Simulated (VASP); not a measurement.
# CuO (P-1) in VASP: settings compared, part 2 of 2

VASP 6.6.1. Earlier steps stand in the parts before.

## Step 3: Single point, r2SCAN-based global hybrid with 50 % exact exchange

The input, POSCAR:

```
CuO
1.0
    2.8795009639      0.0000000000      0.0000000000
    0.0390727580      2.8792794796      0.0000000000
    0.0174953863      0.0172449008      5.1763391994
Cu O
2 2
Direct
    0.0000000000      0.5000000000      0.0000000000
    0.5000000000      0.0000000000      0.5000000000
    0.9984239700      0.0016717800      0.7498871000
    0.0015760300      0.9983282200      0.2501129000
```

The input, INCAR.step1:

```
SYSTEM = CuO
  PREC = Accurate
  ENCUT = 520
  EDIFF = 1E-5
  ISMEAR = -1
  SIGMA = 0.05
  LREAL = .False.
  LASPH = .True.
  NELM = 80
  ALGO = Normal
  ISIF = 2
  LWAVE = .True.
  LCHARG = .False.
  GGA = PE
  NBANDS = 25
  KPAR = 2
```

The input, INCAR.step2:

```
SYSTEM = CuO
  PREC = Accurate
  ENCUT = 520
  EDIFF = 1E-7
  ISMEAR = -1
  SIGMA = 0.05
  LREAL = .False.
  LASPH = .True.
  NELM = 80
  ALGO = Normal
  ISIF = 2
  LWAVE = .False.
  LCHARG = .False.
  METAGGA = R2SCAN
  LHFCALC = .True.
  AEXX = 0.5
  LMIXTAU = .True.
  PRECFOCK = Normal
  ISTART = 1
  NBANDS = 25
  KPAR = 2
```

The input, KPOINTS:

```
Automatic mesh
0
Gamma
  5 5 3
  0 0 0
```

Potentials or basis: VASP PAW PBE potentials, release 64 (Cu, O).

Run with:

```bash
$ cat potpaw_PBE.64/Cu/POTCAR potpaw_PBE.64/O/POTCAR > POTCAR
$ cp INCAR.step1 INCAR
$ mpirun -np 2 vasp_std > vasp.out
$ cp INCAR.step2 INCAR
$ mpirun -np 2 vasp_std > vasp.out
```

OUTCAR:

```text
SYSTEM = CuO
   PREC = Accurate
   ENCUT = 520
   EDIFF = 1E-7
   ISMEAR = -1
   LREAL = .False.
   LASPH = .True.
   NELM = 80
   ISIF = 2
   METAGGA = R2SCAN
   LHFCALC = .True.
   AEXX = 0.5
   PRECFOCK = Normal
   ISTART = 1

 ion  position               nearest neighbor table
   1  0.000  0.500  0.000-   3 1.94   4 1.94   3 1.94   4 1.94
   2  0.500  0.000  0.500-   3 1.94   4 1.94   4 1.94   3 1.94
   3  0.998  0.002  0.750-   2 1.94   2 1.94   1 1.94   1 1.94
   4  0.002  0.998  0.250-   2 1.94   2 1.94   1 1.94   1 1.94

  LATTYP: Found a base centered monoclinic cell.
 ALAT       =    11.1169163425
 B/A-ratio  =     0.3638182808
 C/A-ratio  =     0.4656324948
 COS(beta)  =    -0.9295148209

  Lattice vectors:

 A1 = (   2.8620055776,  -0.0172449008,  -5.1763391994)
 A2 = (   0.0215773717,   2.8620345788,  -5.1763391994)
 A3 = (   0.0174953863,   0.0172449008,   5.1763391994)

Analysis of symmetry for initial positions (statically):
=====================================================================
 Subroutine PRICEL returns:
 Original cell was already a primitive cell.

 Routine SETGRP: Setting up the symmetry group for a
 base centered monoclinic supercell.

 Subroutine GETGRP returns: Found  2 space group operations
 (whereof  2 operations were pure point group operations)
 out of a pool of  4 trial point group operations.

The static configuration has the point symmetry S_2 .

Analysis of symmetry for dynamics (positions and initial velocities):
=====================================================================
 Subroutine PRICEL returns:
 Original cell was already a primitive cell.

[... 133 lines left out ...]
  Fermi-wavevector in a.u.,A,eV,Ry     =   1.514816  2.862587 31.220846  2.294667
  Thomas-Fermi vector in A             =   2.624423
   LORBIT       =      0    0 simple, 1 ext, 2 COOP (PROOUT), +10 PAW based schemes
   METAGGA = R2SCAN    functional components
   LHFCALC =     T    Hartree Fock is set to
   PRECFOCK=normal    Normal, Fast or Accurate (Low or Medium for compatibility)
   ENCUT4O =  -1.0   cutoff for four orbital integrals eV
   NKREDX  =     1    reduce k-point grid by
   NKREDY  =     1    reduce k-point grid by
   NKREDZ  =     1    reduce k-point grid by
   AEXX    =    0.5000 exact exchange contribution
   HFSCREEN=    0.0000 screening length (either q_TF or 0.3 A-1)
   HFSCREENC=   0.0000 screening length for correlation (either q_TF or 0.3 A-1)
   ENCUTFOCK=  -1.0 apply spherical cutoff to Coloumb kernel
   IVDW    =     0    specifies the selected vdW correction
   LEPSILON=     F    determine dielectric tensor
   LRPA    =     F    only Hartree local field effects (RPA)
 non-spin polarized calculation
  energy-cutoff  :      520.00
  volume of cell :       42.92
 maximum number of plane-waves:      1170
 NGX is ok and might be reduce to    24

 number of electron      33.9999981 magnetization

 Free energy of the ion-electron system (eV)
  ---------------------------------------------------
  ext. energy  EPLUGINS =         0.00000000
  ---------------------------------------------------
  free energy    TOTEN  =       -38.68023823 eV

  energy without entropy =      -38.67838861  energy(sigma->0) =      -38.67931342

 E-fermi :   4.7182     XC(G=0):  -6.7359

 val. band max:        4.0322603511   @ k =   0.4000   0.2000  -0.3333
 cond. band min:       4.7182163368   @ k =  -0.2000  -0.4000   0.3333
 fundamental gap:      0.6859559857
 Fermi energy:         4.7182098082

 k-point     1 :       0.0000    0.0000    0.0000
  band No.  band energies     occupation
      1     -21.5456      2.00000
      2     -20.1246      2.00000
      3      -7.4556      2.00000
      4      -4.3759      2.00000
      5      -4.3565      2.00000
      6      -3.7199      2.00000
[... 661 lines left out ...]
     24      21.1075      0.00000
     25      22.6486      0.00000

 [... further k-points ...]

------------------------ aborting loop because EDIFF is reached ----------------------------------------

  FORCE on cell =-STRESS in cart. coord.  units (eV):
  Direction    XX          YY          ZZ          XY          YZ          ZX
  --------------------------------------------------------------------------------------
  -------------------------------------------------------------------------------------
  Total       -0.9285715     -0.8108594     -1.8434660      0.0093061      0.0876575      0.0774977
  in kB      -34.6658729    -30.2713915    -68.8211535      0.3474193      3.2724721      2.8931822
  external PRESSURE =     -44.5861393 kB  Pullay stress =       0.0000000 kB

 VOLUME and BASIS-vectors are now :
 -----------------------------------------------------------------------------
  energy-cutoff  :      520.00
  volume of cell :       42.92
      direct lattice vectors                 reciprocal lattice vectors
     2.879500964  0.000000000  0.000000000     0.347282398 -0.004712735 -0.001158071
     0.039072758  2.879279480  0.000000000     0.000000000  0.347309112 -0.001157055
     0.017495386  0.017244901  5.176339199     0.000000000  0.000000000  0.193186722

 POSITION                                       TOTAL-FORCE (eV/Angst)
 -----------------------------------------------------------------------------------
      0.01954      1.43964      0.00000        -0.000000      0.000000      0.000000
      1.44850      0.00862      2.58817        -0.000000      0.000000      0.000000
      2.88815      0.01775      3.88167        -0.009131      0.032129     -0.043410
      0.04792      2.87878      1.29467         0.009131     -0.032129      0.043410
 -----------------------------------------------------------------------------------
    total drift:                                0.000001      0.000000      0.000001

  FREE ENERGIE OF THE ION-ELECTRON SYSTEM (eV)
  ---------------------------------------------------
  free  energy   TOTEN  =       -38.6802382250 eV

  energy  without entropy=      -38.6783886102  energy(sigma->0) =      -38.67931342
```

OUTCAR.step1:

```text
SYSTEM = CuO
   PREC = Accurate
   ENCUT = 520
   EDIFF = 1E-5
   ISMEAR = -1
   LREAL = .False.
   LASPH = .True.
[... 903 lines left out ...]
      1.44850      0.00862      2.58817        -0.000000      0.000000      0.000000
      2.88815      0.01775      3.88167         0.003008     -0.004544      0.010734
      0.04792      2.87878      1.29467        -0.003008      0.004544     -0.010734
 -----------------------------------------------------------------------------------
    total drift:                                0.000000     -0.000000     -0.000000

  FREE ENERGIE OF THE ION-ELECTRON SYSTEM (eV)
  ---------------------------------------------------
  free  energy   TOTEN  =       -19.7035604055 eV

  energy  without entropy=      -19.6875498230  energy(sigma->0) =      -19.69555511
```

OSZICAR.step1:

```text
N       E                     dE             d eps       ncg     rms          rms(c)
DAV:   1     0.301441647327E+03    0.30144E+03   -0.16326E+04  1964   0.213E+03
DAV:   2     0.131354982383E+02   -0.28831E+03   -0.26613E+03  1912   0.397E+02
DAV:   3    -0.247598776137E+02   -0.37895E+02   -0.35853E+02  2445   0.159E+02
DAV:   4    -0.259945986432E+02   -0.12347E+01   -0.12294E+01  2402   0.305E+01
DAV:   5    -0.260151445015E+02   -0.20546E-01   -0.20538E-01  2376   0.355E+00    0.178E+01
DAV:   6    -0.233563745585E+02    0.26588E+01   -0.38046E+01  2725   0.154E+02    0.135E+01
DAV:   7    -0.196418902295E+02    0.37145E+01   -0.10432E+01  2359   0.116E+02    0.255E+00
DAV:   8    -0.197378253576E+02   -0.95935E-01   -0.14717E+00  1983   0.815E+00    0.161E+00
DAV:   9    -0.197112387951E+02    0.26587E-01   -0.75420E-02  2916   0.809E+00    0.808E-01
DAV:  10    -0.197074412532E+02    0.37975E-02   -0.44921E-02  3038   0.572E+00    0.524E-01
DAV:  11    -0.197039402388E+02    0.35010E-02   -0.61804E-03  3147   0.174E+00    0.291E-01
DAV:  12    -0.197035063434E+02    0.43390E-03   -0.45551E-03  2930   0.773E-01    0.518E-02
DAV:  13    -0.197035491930E+02   -0.42850E-04   -0.38305E-04  2982   0.388E-01    0.417E-02
DAV:  14    -0.197035615212E+02   -0.12328E-04   -0.50085E-05  2019   0.160E-01    0.116E-02
DAV:  15    -0.197035604055E+02    0.11156E-05   -0.11465E-05  1248   0.420E-02
   1 F= -.19703560E+02 E0= -.19695555E+02  d E =-.160106E-01
```

Run time: 37 min. Hardware: 2 MPI ranks of Intel Xeon 6975P-C (Granite Rapids), shared host; peak memory 0.2 GiB.

What came out:

- Free energy: -38.6802 eV
- Pressure: -4.5 GPa
- Largest force: 0.055 eV/Å
- Band gap on the k mesh: zero (bands 17 and 18 overlap by 2.52 eV)

Forces in eV/Å, atoms in the order of the input:
```
Cu   0.000  0.000  0.000
Cu   0.000  0.000  0.000
O   -0.009  0.032 -0.043
O    0.009 -0.032  0.043
```

Caveat: the k points lie up to 0.44 Å⁻¹ apart, too coarse for converged energies and pressures of a metal; the PAW data sets were made with another functional, which shifts forces and pressure a little.

## Step 4: Single point, PBE

This run uses another cell than the first one, of 10.94 Å³/atom.

The input, INCAR:

```
ALGO = Normal
EDIFF = 1E-6
ENCUT = 820
GGA = PE
GGA_COMPAT = False
ISIF = 2
ISMEAR = -1
LASPH = True
LCHARG = False
LREAL = False
LWAVE = False
NBANDS = 33
NELM = 120
PREC = Accurate
SIGMA = 0.05
```

The input, KPOINTS:

```
k-points
0
Gamma
  9 9 5
```

The input, POSCAR:

```
CuO
1.0
    2.8985710625      0.0000000000      0.0000000000
    0.0393315255      2.8983481113      0.0000000000
    0.0176112532      0.0173591088      5.2106205905
Cu O
2 2
Direct
    0.0000000000      0.5000000000      0.0000000000
    0.5000000000      0.0000000000      0.5000000000
    0.9984239700      0.0016717800      0.7498871000
    0.0015760300      0.9983282200      0.2501129000
```

Potentials or basis: VASP PAW PBE potentials, release 64 (Cu_sv_GW, O).

Run with:

```bash
$ cat potpaw_PBE.64/Cu_sv_GW/POTCAR potpaw_PBE.64/O/POTCAR > POTCAR
$ mpirun -np 1 vasp_std > vasp.out
```

Wall time 14 min (1 thread of Intel Xeon Platinum 8259CL at 2.50GHz (Skylake/Cascade Lake), shared host); peak memory 0.62 GiB.

Results (log left out):

| Quantity | Value |
| --- | --- |
| Free energy | -19.8960 eV |
| Pressure | 1.7 GPa |
| Largest force | 0.012 eV/Å |
| Band gap on the k mesh | zero (bands 25 and 26 overlap by 0.91 eV) |

Forces on the atoms (eV/Å):
```
Cu   0.000  0.000  0.000
Cu   0.000  0.000  0.000
O    0.004 -0.006  0.009
O   -0.004  0.006 -0.009
```

Stress tensor (GPa, compression positive):
```
 2.77 -0.07 -0.01
-0.07  2.73  0.00
-0.01  0.00 -0.33
```

Levels at points of the mesh, in eV from the Fermi level:
```csv
k point,band 22,band 23,band 24,band 25,band 26,band 27,band 28,band 29
"(0.00, 0.00, 0.00)",-2.36,-2.28,-2.00,0.66,0.69,1.42,6.15,7.22
```

Caveat: semilocal functionals often make such compounds metallic where correlation or magnetic order opens a gap, which also shifts bond lengths. With open d or f shells a metallic result of PBE can be an artefact of self-interaction; +U or a hybrid may open a gap.

## Step 5: Relaxation of cell and atoms, PBEsol+U

The input, INCAR:

```
  PREC = Accurate
  ENCUT = 600
  EDIFF = 1E-7
  ISMEAR = -1
  SIGMA = 0.05
  LREAL = False
  LASPH = True
  NELM = 150
  ALGO = Fast
  ISIF = 3
  LWAVE = False
  LCHARG = False
  LMAXMIX = 4
  LDAU = True
  LDAUTYPE = 2
  LDAUL = 2 -1
  LDAUU = 5.3 0
  LDAUJ = 0 0
  LDAUPRINT = 1
  GGA = PS
  IBRION = 2
  NSW = 60
  EDIFFG = -0.01
```

The input, KPOINTS:

```
regular mesh
0
Gamma
  9 9 5
```

The input, POSCAR:

```
CuO
1.0
    2.8795009639      0.0000000000      0.0000000000
    0.0390727580      2.8792794796      0.0000000000
    0.0174953863      0.0172449008      5.1763391994
Cu O
2 2
Direct
    0.0000000000      0.5000000000      0.0000000000
    0.5000000000      0.0000000000      0.5000000000
    0.9984239700      0.0016717800      0.7498871000
    0.0015760300      0.9983282200      0.2501129000
```

Potentials or basis: VASP PAW PBE potentials, release 64 (Cu, O).

Run with:

```bash
$ cat potpaw_PBE.64/Cu/POTCAR potpaw_PBE.64/O/POTCAR > POTCAR
$ mpirun -np 1 vasp_std > vasp.out
```

It took 24 min on 1 thread of Oxide Virtual Turin-like, shared host; peak memory 0.29 GiB.

Results (log left out):

```yaml
Free_energy: -17.9519 eV
Relaxed_volume: 10.43 Å³/atom
Relaxed_cell: a = 2.867 Å, b = 2.867 Å, c = 5.074 Å, α = 89.80°, β = 89.81°, γ = 89.26°
Space_group_after_relaxing_to_0.1_Å: P4_2/mmc (No. 131)
Energy_gained_by_relaxing: 6.5 meV/atom
Ionic_steps: 9
Pressure_after_relaxing: 0.0 GPa
Band_gap_on_the_k_mesh: zero (bands 17 and 18 overlap by 1.06 eV)
```

Forces on the atoms (eV/Å):
```
Cu   0.000  0.000  0.000
Cu   0.000  0.000  0.000
O    0.000  0.000 -0.003
O    0.000  0.000  0.003
```

Step by step:
```csv
step,energy change (eV),largest force (eV/Å),pressure (GPa),volume (Å³)
1,0.0000,0.0104,-5.09,42.92
2,-0.0164,0.0031,3.63,40.83
3,-0.0255,0.0060,0.12,41.59
4,-0.0255,0.0059,0.30,41.56
5,-0.0258,0.0019,0.24,41.61
6,-0.0260,0.0052,0.10,41.68
7,-0.0260,0.0047,0.16,41.68
8,-0.0260,0.0010,-0.17,41.75
9,-0.0261,0.0029,0.05,41.71
```

Final structure:
```
CELL_PARAMETERS angstrom
2.86733 -0.00088 -0.00006
0.03803 2.86677 0.00018
0.01730 0.01748 5.07382
ATOMIC_POSITIONS crystal
Cu 0.00000 0.50000 0.00000
Cu 0.50000 0.00000 0.50000
O 0.99853 0.00152 0.75003
O 0.00147 0.99848 0.24997
```

Levels at points of the mesh, in eV from the Fermi level:
```tsv
k point	band 14	band 15	band 16	band 17	band 18	band 19	band 20	band 21
(0.00, 0.00, 0.00)	-3.30	-2.82	-2.36	0.72	0.76	1.76	6.61	7.79
```

Eigenvalues of the final occupation matrices:
```tsv
site	spin	trace	eigenvalues
site 1 d	1	4.66	0.81 0.94 0.97 0.97 0.98
site 1 d	2	4.66	0.81 0.94 0.97 0.97 0.98
site 2 d	1	4.66	0.81 0.94 0.97 0.97 0.98
site 2 d	2	4.66	0.81 0.94 0.97 0.97 0.98
```

Caveat: the PAW data sets were made with another functional, which shifts forces and pressure a little; U without spin polarisation on a metal has little footing.

## Step 6: Summary

| task | level | potentials or basis | U | cell | k mesh | cutoff (eV) | grid for exact exchange (PRECFOCK) | share of exact exchange | gap on the mesh (eV) | pressure (GPa) | largest force (eV/Å) |
| --- | --- | --- | --- | --- | --- | --- | --- | --- | --- | --- | --- |
| single point | r2SCAN-based global hybrid with 35 % exact exchange | VASP PAW PBE potentials, release 64 (Cu, O) | - | a = 2.880, b = 2.880, c = 5.176 Å, angles 89.8, 89.8, 89.2°, 4 atoms | 5 × 5 × 3 | 520 | Normal | 0.35 | none | -3.4 | 0.04 |
| single point | r2SCAN-based global hybrid with 50 % exact exchange | VASP PAW PBE potentials, release 64 (Cu, O) | - | a = 2.880, b = 2.880, c = 5.176 Å, angles 89.8, 89.8, 89.2°, 4 atoms | 5 × 5 × 3 | 520 | Normal | 0.5 | none | -4.5 | 0.05 |
| single point | PBE | VASP PAW PBE potentials, release 64 (Cu_sv_GW, O) | - | a = 2.899, b = 2.899, c = 5.211 Å, angles 89.8, 89.8, 89.2°, 4 atoms | 9 × 9 × 5 | 820 | - | - | none | 1.7 | 0.01 |
| relaxation of cell and atoms | PBEsol+U | VASP PAW PBE potentials, release 64 (Cu, O) | Cu d U = 5.3 eV | relaxed from a = 2.880, b = 2.880, c = 5.176 Å, angles 89.8, 89.8, 89.2°, 4 atoms | 9 × 9 × 5 | 600 | - | - | none | 0.0 | - |

Alike in all rows: no spin polarisation; smearing fermi-dirac 0.05 eV.

Caveats: some runs use coarse meshes; the PAW data sets were made with another functional, which shifts forces and pressure a little (at least some runs); semilocal functionals often make such compounds metallic where correlation or magnetic order opens a gap, which also shifts bond lengths (at least some runs); U without spin polarisation on a metal has little footing (at least some runs).

Absolute energies hang on the potentials; compare differences alone.

The gap in the log of VASP goes by the Fermi energy; the results here count the filled bands.